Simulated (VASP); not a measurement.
# Cr16B (a cell with a defect) in VASP: single point with PBE+D3(BJ)

Aim: the single point of Cr16B (a cell with a defect) with PBE+D3(BJ).

All numbers are computed with VASP 6.6.1; they aren't measurements. Logs are shortened: lines on timing, memory, paths and dates and some standing lists are left out, and cuts for length are marked.

**1. The cell of the first run**

The cell holds a defect, 17 atoms: a = 5.760 Å, b = 5.760 Å, c = 5.760 Å, α = 90.00°, β = 90.00°, γ = 90.00°.

**2. Single point, PBE+D3(BJ), collinear spin, ferromagnetic start**

File INCAR:

```
  PREC = Accurate
  ENCUT = 520
  EDIFF = 1E-6
  ISMEAR = -1
  SIGMA = 0.1
  LREAL = Auto
  LASPH = True
  NELM = 150
  ALGO = Normal
  ISIF = 2
  LWAVE = False
  LCHARG = False
  ISPIN = 2
  MAGMOM = 1.5 1.5 1.5 1.5 1.5 1.5 1.5 1.5 1.5 1.5 1.5 1.5 1.5 1.5 1.5 1.5 0
  LORBIT = 11
  LMAXMIX = 4
  GGA = PE
  IVDW = 12
  NBANDS = 116
```

File KPOINTS:

```
Automatic mesh
0
Gamma
  2 2 2
```

File POSCAR:

```
Cr16B
1.0
    5.7600000000      0.0000000000      0.0000000000
    0.0000000000      5.7600000000      0.0000000000
    0.0000000000      0.0000000000      5.7600000000
Cr B
16 1
Direct
    0.0068742398     -0.0014534919     -0.0001296537
    0.5068707848      0.0025566025     -0.0001235836
    0.0068636344      0.5012507113     -0.0001285699
    0.0068645323      0.0025571436      0.4998737108
    0.2452885261      0.2498790289      0.2382991386
    0.5068424551      0.4971929968     -0.0001273820
    0.5068662327      0.0627952860      0.4998856025
    0.7684350873      0.2498798243      0.2382995639
    0.0068526286      0.4971836386      0.4998743267
    0.2556679947      0.7499087041      0.2486819224
    0.2452904383      0.2498824491      0.7614433924
    0.5068122059      0.4369738702      0.4998763199
    0.7580243362      0.7498893868      0.2487038273
    0.7684316535      0.2498819487      0.7614457877
    0.2556792679      0.7499089349      0.7510376567
    0.7580116308      0.7498872679      0.7510267651
    0.5068864514      0.7498877981      0.4998770751
```

Potentials or basis: VASP PAW PBE potentials, release 64 (Cr_pv, B).

Started as:

```sh
$ cat potpaw_PBE.64/Cr_pv/POTCAR potpaw_PBE.64/B/POTCAR > POTCAR
$ mpirun -np 1 vasp_std > vasp.out
```

OUTCAR:

```text
PREC = Accurate
   ENCUT = 520
   EDIFF = 1E-6
   ISMEAR = -1
   LREAL = Auto
   LASPH = True
   NELM = 150
   ISIF = 2
   ISPIN = 2
   LORBIT = 11
   GGA = PE
   IVDW = 12
 IVDW          = 12

 ion  position               nearest neighbor table
   1  0.007  0.999  1.000-   5 2.42  11 2.42   8 2.42  14 2.42  10 2.48  15 2.48  13 2.48  16 2.48
                             3 2.86   2 2.88   4 2.88   4 2.88   2 2.88   3 2.90
   2  0.507  0.003  1.000-   8 2.49  14 2.49   5 2.49  11 2.49  13 2.50  10 2.50  16 2.50  15 2.50
                             6 2.85   1 2.88   1 2.88   7 2.90   7 2.90   6 2.91
   3  0.007  0.501  1.000-  11 2.42   5 2.42  14 2.42   8 2.42  10 2.48  15 2.48  13 2.48  16 2.48
                             1 2.86   6 2.88   9 2.88   9 2.88   6 2.88   1 2.90
   4  0.007  0.003  0.500-   5 2.49  11 2.49   8 2.49  14 2.49  15 2.50  10 2.50  16 2.50  13 2.50
                             9 2.85   1 2.88   1 2.88   7 2.90   7 2.90   9 2.91
   5  0.245  0.250  0.238-  12 2.39   7 2.39   1 2.42   3 2.42   6 2.49   9 2.49   4 2.49   2 2.49
                             8 2.75  11 2.75  10 2.88  10 2.88  11 3.01   8 3.01
   6  0.507  0.497  1.000-  11 2.49   5 2.49  14 2.49   8 2.49  10 2.50  16 2.50  13 2.50  15 2.50
                             2 2.85   3 2.88   3 2.88  12 2.90  12 2.90   2 2.91
   7  0.507  0.063  0.500-  17 1.80  12 2.16  14 2.39  11 2.39   8 2.39   5 2.39  16 2.73  15 2.73
                            13 2.73  10 2.73   2 2.90   4 2.90   4 2.90   2 2.90
   8  0.768  0.250  0.238-   7 2.39  12 2.39   1 2.42   3 2.42   9 2.49   2 2.49   4 2.49   6 2.49
                             5 2.75  14 2.75  13 2.88  13 2.88  14 3.01   5 3.01
   9  0.007  0.497  0.500-  14 2.49   8 2.49  11 2.49   5 2.49  16 2.50  13 2.50  15 2.50  10 2.50
                             4 2.85   3 2.88   3 2.88  12 2.90  12 2.90   4 2.91
  10  0.256  0.750  0.249-  17 2.05   1 2.48   3 2.48   4 2.50   2 2.50   6 2.50   9 2.50  12 2.73
                             7 2.73  13 2.87  15 2.87   5 2.88   5 2.88  15 2.89  13 2.89
  11  0.245  0.250  0.761-  12 2.39   7 2.39   1 2.42   3 2.42   6 2.49   9 2.49   4 2.49   2 2.49
                             5 2.75  14 2.75  15 2.88  15 2.88  14 3.01   5 3.01
  12  0.507  0.437  0.500-  17 1.80   7 2.16  11 2.39   5 2.39  14 2.39   8 2.39  15 2.73  16 2.73
                            10 2.73  13 2.73   9 2.90   6 2.90   6 2.90   9 2.90
  13  0.758  0.750  0.249-  17 2.05   3 2.48   1 2.48   2 2.50   4 2.50   9 2.50   6 2.50   7 2.73
                            12 2.73  10 2.87  16 2.87   8 2.88   8 2.88  16 2.89  10 2.89
  14  0.768  0.250  0.761-   7 2.39  12 2.39   1 2.42   3 2.42   9 2.49   2 2.49   6 2.49   4 2.49
                             8 2.75  11 2.75  16 2.88  16 2.88  11 3.01   8 3.01
  15  0.256  0.750  0.751-  17 2.05   1 2.48   3 2.48   4 2.50   2 2.50   6 2.50   9 2.50   7 2.73
                            12 2.73  10 2.87  16 2.87  11 2.88  11 2.88  16 2.89  10 2.89
  16  0.758  0.750  0.751-  17 2.05   3 2.48   1 2.48   2 2.50   4 2.50   9 2.50   6 2.50   7 2.73
                            12 2.73  15 2.87  13 2.87  14 2.88  14 2.88  13 2.89  15 2.89
  17  0.507  0.750  0.500-   7 1.80  12 1.80  16 2.05  13 2.05  15 2.05  10 2.05

  LATTYP: Found a simple cubic cell.
 ALAT       =     5.7600000000

  Lattice vectors:

 A1 = (   5.7600000000,   0.0000000000,   0.0000000000)
 A2 = (   0.0000000000,   5.7600000000,   0.0000000000)
 A3 = (   0.0000000000,   0.0000000000,   5.7600000000)

Analysis of symmetry for initial positions (statically):
[... 1106 lines left out ...]
 Fermi energy:        10.8475596509

 spin component 2

 k-point     1 :       0.0000    0.0000    0.0000
  band No.  band energies     occupation
      1     -32.8523      1.00000
      2     -32.7429      1.00000
      3     -32.7352      1.00000
      4     -32.7352      1.00000
      5     -32.6812      1.00000
      6     -32.6811      1.00000
[... 885 lines left out ...]
    108      11.9538      0.00002
    109      11.9604      0.00001
 [bands above 109 left out]

------------------------ aborting loop because EDIFF is reached ----------------------------------------

 Edisp (eV)   -8.15949

 E8    (eV) :    -3.5992

  FORCE on cell =-STRESS in cart. coord.  units (eV):
  Direction    XX          YY          ZZ          XY          YZ          ZX
  --------------------------------------------------------------------------------------
  -------------------------------------------------------------------------------------
  Total     -10.01505     7.28821   -10.01992     0.00184     0.00371    -0.00254
  in kB     -83.96459    61.10320   -84.00546     0.01542     0.03111    -0.02131
  external pressure =      -35.62 kB  Pullay stress =        0.00 kB

 VOLUME and BASIS-vectors are now :
 -----------------------------------------------------------------------------
  energy-cutoff  :      520.00
  volume of cell :      191.10
      direct lattice vectors                 reciprocal lattice vectors
     5.760000000  0.000000000  0.000000000     0.173611111  0.000000000  0.000000000
     0.000000000  5.760000000  0.000000000     0.000000000  0.173611111  0.000000000
     0.000000000  0.000000000  5.760000000     0.000000000  0.000000000  0.173611111

 POSITION                                       TOTAL-FORCE (eV/Angst)
 -----------------------------------------------------------------------------------
      0.03960      5.75163      5.75925         0.002982     -0.002947      0.000456
      2.91958      0.01473      5.75929         0.000204      0.001762      0.000098
      0.03953      2.88720      5.75926         0.002796      0.001638     -0.000177
      0.03954      0.01473      2.87927         0.000339      0.001445     -0.000382
      1.41286      1.43930      1.37260        -0.004907      0.001126     -0.005345
      2.91941      2.86383      5.75927         0.000736      0.000545      0.000046
[... 9 lines left out ...]
      4.36615      4.31935      4.32591         0.009213     -0.000507      0.009666
      2.91967      4.31935      2.87929        -0.005404      0.000235     -0.001554
 -----------------------------------------------------------------------------------
    total drift:                                0.023814      0.000436      0.002602

  FREE ENERGIE OF THE ION-ELECTRON SYSTEM (eV)
  ---------------------------------------------------
  free  energy   TOTEN  =      -165.4817080297 eV

  energy  without entropy=     -165.1392462901  energy(sigma->0) =     -165.31047716

 total charge

# of ion       s       p       d       tot
------------------------------------------
    1        0.441   6.386   4.258  11.084
    2        0.424   6.367   4.197  10.987
    3        0.441   6.386   4.257  11.084
    4        0.424   6.367   4.196  10.987
    5        0.447   6.396   4.270  11.113
    6        0.424   6.367   4.197  10.987
[... 9 lines left out ...]
   16        0.409   6.390   4.227  11.026
   17        0.827   1.377   0.000   2.204
--------------------------------------------------
tot          7.773 103.722  68.215 179.710

 magnetization (x)

# of ion       s       p       d       tot
------------------------------------------
    1       -0.000   0.000  -0.003  -0.003
    2       -0.000  -0.000  -0.004  -0.004
    3       -0.000   0.000  -0.003  -0.003
    4       -0.000  -0.000  -0.004  -0.004
    5        0.000   0.000   0.003   0.003
    6       -0.000  -0.000  -0.004  -0.004
[... 9 lines left out ...]
   16        0.000   0.000   0.003   0.003
   17       -0.000  -0.000   0.000  -0.000
--------------------------------------------------
tot         -0.000  -0.000   0.001   0.001
```

OSZICAR:

```text
N       E                     dE             d eps       ncg     rms          rms(c)
DAV:   1     0.296381663842E+04    0.29638E+04   -0.10610E+05  3712   0.212E+03
[... 16 lines left out ...]
DAV:  18    -0.157322591046E+03    0.27785E-03   -0.32206E-03  5204   0.378E-01    0.231E-01
DAV:  19    -0.157322273154E+03    0.31789E-03   -0.23548E-03  5128   0.280E-01    0.969E-02
DAV:  20    -0.157322241495E+03    0.31658E-04   -0.67964E-04  5120   0.184E-01    0.596E-02
DAV:  21    -0.157322233650E+03    0.78457E-05   -0.21536E-04  5064   0.101E-01    0.331E-02
DAV:  22    -0.157322233831E+03   -0.18152E-06   -0.74051E-05  5120   0.619E-02    0.327E-02
DAV:  23    -0.157322222523E+03    0.11308E-04   -0.34697E-05  5000   0.409E-02    0.834E-03
DAV:  24    -0.157322221891E+03    0.63187E-06   -0.58586E-06  4112   0.152E-02
   1 F= -.16548171E+03 E0= -.16531048E+03  d E =-.342462E+00  mag=     0.0013
```

It took 23 min on 1 thread of Intel Xeon Platinum 8259CL at 2.50GHz (Skylake/Cascade Lake), shared host; peak memory 0.55 GiB.

What came out:

```yaml
Free_energy: -165.4817 eV
Pressure: -3.6 GPa
Largest_force: 0.013 eV/Å
Net_moment: 0.00 μB per cell
Valence_electrons_inside_the_program's_atomic_spheres: Cr 11.08, 10.99, 11.11, 11.42, 11.03 (each value once); B 2.20
Dispersion_energy_per_atom: -0.480 eV
```

Forces in eV/Å, atoms in the order of the input:
```
Cr   0.003 -0.003  0.000
Cr   0.000  0.002  0.000
Cr   0.003  0.002  0.000
Cr   0.000  0.001  0.000
Cr  -0.005  0.001 -0.005
Cr   0.001  0.001  0.000
Cr   0.001 -0.004  0.000
Cr   0.002  0.002 -0.003
Cr   0.000  0.000 -0.001
Cr  -0.006 -0.001  0.000
Cr  -0.005  0.001  0.005
Cr   0.002  0.000 -0.002
Cr   0.007 -0.001 -0.007
Cr   0.002  0.001  0.004
Cr  -0.008 -0.001  0.001
Cr   0.009 -0.001  0.010
B   -0.005  0.000 -0.002
```

Levels at points of the mesh, in eV from the Fermi level:
Spin up:
```csv
k point,band 93,band 94,band 95,band 96,band 97,band 98,band 99,band 100,band 101,band 102
"(0.00, 0.00, 0.00)",-0.44,-0.41,-0.23,-0.23,0.28,0.43,0.46,0.46,0.56,0.58
"(0.50, 0.00, 0.00)",-0.90,-0.62,-0.55,-0.44,-0.38,-0.15,0.02,0.25,0.31,0.39
"(0.00, 0.50, 0.00)",-0.79,-0.75,-0.75,-0.37,-0.32,0.00,0.26,0.48,0.53,0.53
"(0.00, 0.00, 0.50)",-0.90,-0.62,-0.55,-0.44,-0.38,-0.15,0.02,0.25,0.31,0.39
"(0.50, 0.50, 0.00)",-0.97,-0.68,-0.65,-0.58,-0.27,0.13,0.20,0.32,0.37,0.47
"(0.00, 0.50, 0.50)",-0.97,-0.68,-0.65,-0.58,-0.27,0.13,0.20,0.32,0.37,0.47
"(0.50, 0.00, 0.50)",-1.15,-0.36,-0.13,-0.13,-0.12,-0.12,-0.10,0.18,0.20,0.61
"(0.50, 0.50, 0.50)",-1.73,-1.62,-1.55,-1.55,-0.87,0.90,0.91,0.94,0.94,0.97
```
Spin down:
```csv
k point,band 94,band 95,band 96,band 97,band 98,band 99,band 100,band 101
"(0.00, 0.00, 0.00)",-0.41,-0.24,-0.24,0.28,0.43,0.46,0.46,0.57
"(0.50, 0.00, 0.00)",-0.62,-0.55,-0.44,-0.38,-0.15,0.02,0.25,0.31
"(0.00, 0.50, 0.00)",-0.75,-0.75,-0.37,-0.32,0.00,0.26,0.48,0.53
"(0.00, 0.00, 0.50)",-0.62,-0.55,-0.44,-0.38,-0.15,0.02,0.25,0.31
"(0.50, 0.50, 0.00)",-0.68,-0.65,-0.58,-0.27,0.13,0.20,0.32,0.36
"(0.00, 0.50, 0.50)",-0.68,-0.65,-0.58,-0.27,0.13,0.20,0.32,0.36
"(0.50, 0.00, 0.50)",-0.36,-0.13,-0.13,-0.12,-0.12,-0.10,0.18,0.20
"(0.50, 0.50, 0.50)",-1.62,-1.55,-1.55,-0.87,0.90,0.91,0.94,0.94
```

Caveat: the k points lie up to 0.55 Å⁻¹ apart; the moments typed at the start vanished in this run.
